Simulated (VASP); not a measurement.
# Zn13Cd3Se16 (P1) in VASP: further runs, part 2 of 2

VASP 6.6.1. Earlier steps stand in the parts before.

## Step 3: Single point, PBEsol

Contents of INCAR:

```
PREC = Accurate ; ENCUT = 500
EDIFF = 1E-6 ; ISMEAR = -1
SIGMA = 0.05 ; LREAL = Auto
LASPH = T ; NELM = 120
ALGO = Normal ; ISIF = 2
LWAVE = F ; LCHARG = F
GGA = PS ; NBANDS = 486
ISYM = -1 ; GGA_COMPAT = F
KPAR = 1
```

Contents of KPOINTS:

```
explicit points
1
Reciprocal
  0.25000000   0.25000000   0.25000000 1
```

Contents of POSCAR:

```
Zn13Cd3Se16
1.0
   12.1154250000      0.0000000000      0.0000000000
    0.0000000000     13.9896860000      0.0000000000
    0.0000000000      0.0000000000     13.2497580000
Zn Cd Se
39 9 48
Direct
    0.0009820000      0.1650800000      0.9983890000
    0.0006030000      0.1632830000      0.5016490000
    0.3343210000      0.1678310000      0.9970920000
    0.1652600000      0.4172490000      0.0013860000
    0.1700520000      0.4179620000      0.4996530000
    0.9999080000      0.6687820000      0.9995520000
    0.9995820000      0.6659890000      0.5017290000
    0.6661720000      0.1685350000      0.9986780000
    0.6704990000      0.1659400000      0.4983950000
    0.4995460000      0.4173860000      0.0002530000
    0.5017850000      0.4152640000      0.5013850000
    0.3314320000      0.6671690000      0.9980430000
    0.3337280000      0.6668450000      0.5022500000
    0.1680730000      0.9163530000      0.9992470000
    0.1698840000      0.9169910000      0.5000230000
    0.8312490000      0.4164200000      0.0001500000
    0.8333700000      0.4179490000      0.4991400000
    0.4993130000      0.9145500000      0.9990110000
    0.4974830000      0.9158720000      0.5003170000
    0.8361820000      0.9166380000      0.0005420000
    0.8336510000      0.9175160000      0.4980420000
    0.1627950000      0.0843860000      0.2506780000
    0.1640670000      0.0829480000      0.7482180000
    0.4967910000      0.0831500000      0.2492220000
    0.5003650000      0.0835340000      0.7493300000
    0.3340750000      0.3331200000      0.2533050000
    0.3342280000      0.3336580000      0.7530100000
    0.1656760000      0.5839940000      0.2494900000
    0.1680020000      0.5817920000      0.7530460000
    0.0015660000      0.8340490000      0.2484140000
    0.8331000000      0.0835550000      0.7506720000
    0.6644100000      0.3316170000      0.2510310000
    0.4970350000      0.5805620000      0.2492150000
    0.4971380000      0.5816400000      0.7514090000
    0.3327550000      0.8339950000      0.7496990000
    0.8307660000      0.5826860000      0.2497000000
    0.8342530000      0.5839750000      0.7511980000
    0.6639940000      0.8335680000      0.2503980000
    0.6651110000      0.8342410000      0.7462790000
    0.3341270000      0.1674580000      0.5009410000
    0.6666520000      0.6652040000      0.0008950000
    0.6689780000      0.6666210000      0.4995750000
    0.9999950000      0.3355330000      0.2494590000
    0.9976790000      0.3323560000      0.7499080000
    0.9976820000      0.8336520000      0.7489160000
    0.8333670000      0.0864880000      0.2513560000
    0.6669010000      0.3313850000      0.7489190000
    0.3327110000      0.8332060000      0.2510000000
    0.9969220000      0.1665850000      0.1893220000
    0.0033910000      0.1671090000      0.6859530000
    0.3360750000      0.1674580000      0.1866080000
    0.3355670000      0.1668540000      0.6873660000
    0.1643590000      0.4170000000      0.1855470000
    0.1703950000      0.4166350000      0.6881130000
    0.0000140000      0.6697680000      0.1872490000
    0.9996740000      0.6673390000      0.6888680000
    0.6672220000      0.1663820000      0.1882340000
    0.6687200000      0.1680890000      0.6865680000
    0.4975210000      0.4166450000      0.1885870000
    0.4996480000      0.4172740000      0.6865010000
    0.3350970000      0.6654710000      0.1908010000
    0.3343360000      0.6660120000      0.6885270000
    0.1669670000      0.9130360000      0.1900270000
    0.1673390000      0.9161030000      0.6878590000
    0.8323730000      0.4147760000      0.1882350000
    0.8336270000      0.4177900000      0.6848590000
    0.6655190000      0.6652060000      0.1894320000
    0.6683140000      0.6653600000      0.6883550000
    0.4996540000      0.9185300000      0.1887560000
    0.4969810000      0.9145260000      0.6870950000
    0.8324460000      0.9167980000      0.1872140000
    0.8333360000      0.9171410000      0.6873310000
    0.1671840000      0.0844000000      0.4387370000
    0.1691050000      0.0811620000      0.9373130000
    0.9985580000      0.3345610000      0.4383820000
    0.9998890000      0.3331940000      0.9360290000
    0.5009240000      0.0841800000      0.4378780000
    0.4991250000      0.0825090000      0.9372450000
    0.3350950000      0.3341330000      0.4386810000
    0.3323830000      0.3311850000      0.9373920000
    0.1659410000      0.5849010000      0.4369390000
    0.1673010000      0.5821380000      0.9373620000
    0.0010150000      0.8339420000      0.4392830000
    0.0003110000      0.8350000000      0.9398220000
    0.8325070000      0.0869460000      0.4378560000
    0.8321340000      0.0815630000      0.9373230000
    0.6648850000      0.3350450000      0.4357490000
    0.6654080000      0.3321250000      0.9344370000
    0.5027860000      0.5842100000      0.4388980000
    0.4973170000      0.5843220000      0.9376530000
    0.3333440000      0.8338130000      0.4387680000
    0.3322470000      0.8323000000      0.9366610000
    0.8309030000      0.5804410000      0.4396280000
    0.8323780000      0.5825760000      0.9385070000
    0.6656110000      0.8345340000      0.4366950000
    0.6657130000      0.8314750000      0.9368980000
```

Potentials or basis: VASP PAW PBE potentials, release 64 (Zn, Cd, Se).

Command:

```
$ cat potpaw_PBE.64/Zn/POTCAR potpaw_PBE.64/Cd/POTCAR potpaw_PBE.64/Se/POTCAR > POTCAR
$ mpirun -np 4 vasp_std > vasp.out
```

It took 8.3 min on 4 MPI ranks of Intel Xeon 6975P-C (Granite Rapids), shared host; peak memory 0.78 GiB.

The run converged. Its results:

```
Free energy            : -315.0039 eV
Pressure               : 1.0 GPa
Largest force          : 2.217 eV/Å
Band gap on the k mesh : 2.17 eV
```

Forces in eV/Å, atoms in the order of the input:
```
Zn   0.003  0.010  0.119
Zn  -0.009  0.313 -0.148
Zn   0.010 -0.187  0.190
Zn   0.069 -0.125 -0.132
Zn  -0.195  0.026  0.067
Zn   0.015 -0.139  0.062
Zn  -0.080 -0.028 -0.062
Zn  -0.044 -0.180  0.171
Zn  -0.348  0.226  0.121
Zn  -0.064 -0.057  0.022
Zn  -0.109  0.295 -0.084
Zn   0.035 -0.073  0.313
Zn   0.069 -0.105 -0.099
Zn  -0.037 -0.023  0.258
Zn  -0.169  0.041  0.083
Zn   0.076 -0.096  0.061
Zn  -0.031 -0.233  0.042
Zn   0.116  0.094  0.096
Zn   0.176  0.156 -0.012
Zn  -0.331 -0.094  0.083
Zn  -0.050  0.065  0.072
Zn   0.214 -0.103 -0.090
Zn   0.356 -0.053  0.121
Zn   0.274  0.099  0.150
Zn   0.069 -0.086  0.032
Zn  -0.164  0.039 -0.163
Zn   0.039 -0.047 -0.188
Zn   0.000 -0.007 -0.014
Zn  -0.045  0.053 -0.250
Zn  -0.297  0.051  0.219
Zn   0.086 -0.014 -0.085
Zn  -0.024  0.098 -0.155
Zn   0.203  0.085  0.283
Zn   0.214  0.100 -0.068
Zn  -0.056 -0.157  0.012
Zn   0.186 -0.018  0.100
Zn  -0.016 -0.081 -0.020
Zn   0.158 -0.008 -0.061
Zn   0.037 -0.123  0.211
Cd   0.064 -0.025 -0.020
Cd  -0.149  0.063  0.186
Cd  -0.131  0.376  0.301
Cd   0.010 -0.277  0.340
Cd   0.326  0.359 -0.206
Cd   0.241  0.068  0.407
Cd  -0.243 -0.670  0.051
Cd   0.012  0.573 -0.168
Cd   0.370 -0.137  0.128
Se   1.726 -0.349 -1.347
Se  -0.308 -1.492 -0.338
Se  -0.477 -0.013 -0.017
Se  -0.177  0.011  1.581
Se   1.589  0.751 -0.303
Se   0.714  0.497 -0.433
Se  -0.118 -0.385  0.002
Se   0.185 -1.595 -0.481
Se  -1.506  0.745 -0.724
Se  -0.087 -1.863 -0.649
Se   0.170 -0.152 -0.196
Se  -1.035  0.516 -0.290
Se  -0.202 -1.218 -0.874
Se  -0.164  0.119  0.014
Se  -1.298  1.268 -0.838
Se   1.027  0.674 -0.488
Se  -1.449  0.870 -0.645
Se  -0.147  1.285 -0.744
Se  -0.118  0.108  1.243
Se  -0.207  0.069  1.334
Se   1.046  0.443 -0.685
Se   0.209  0.277 -0.021
Se   0.008 -1.139 -0.282
Se  -1.403  0.826 -0.655
Se  -1.168 -0.787 -0.623
Se  -0.174  0.167 -0.068
Se   0.254 -0.200  1.323
Se  -0.075 -0.062  1.656
Se   1.168 -0.762 -0.530
Se   0.136 -0.029 -0.045
Se  -0.097  1.347 -0.547
Se   0.012  0.353  0.116
Se   0.065 -0.046  0.043
Se  -0.200  0.127  0.141
Se  -0.041 -0.034 -0.159
Se   0.077 -0.125  0.886
Se   0.258 -0.391  1.408
Se   0.084  0.211 -0.005
Se   0.206 -0.230  0.199
Se  -0.008  0.232  1.751
Se  -1.578 -0.834 -0.603
Se  -1.016 -0.798 -0.421
Se   0.005 -0.138  1.309
Se   0.040  0.044  0.052
Se   1.673 -0.425 -0.874
Se   1.396 -0.700 -0.554
Se   0.039  1.264 -0.338
Se   0.131  1.519 -0.553
```

Stress tensor (GPa, compression positive):
```
 1.10 -0.24  0.03
-0.24  1.04 -0.01
 0.03 -0.01  0.85
```

Levels at points of the mesh, in eV from the valence-band top:
```
           k point  band 428  band 429  band 430  band 431  band 432  band 433  band 434  band 435  band 436  band 437
(0.25, 0.25, 0.25)     -0.35     -0.31     -0.28     -0.10      0.00      2.17      2.76      2.84      2.92      2.96
```

Caveat: the PAW data sets were made with another functional, which shifts forces and pressure a little; a shifted mesh leaves out Γ, where band edges can lie. A k mesh can miss the band edges.
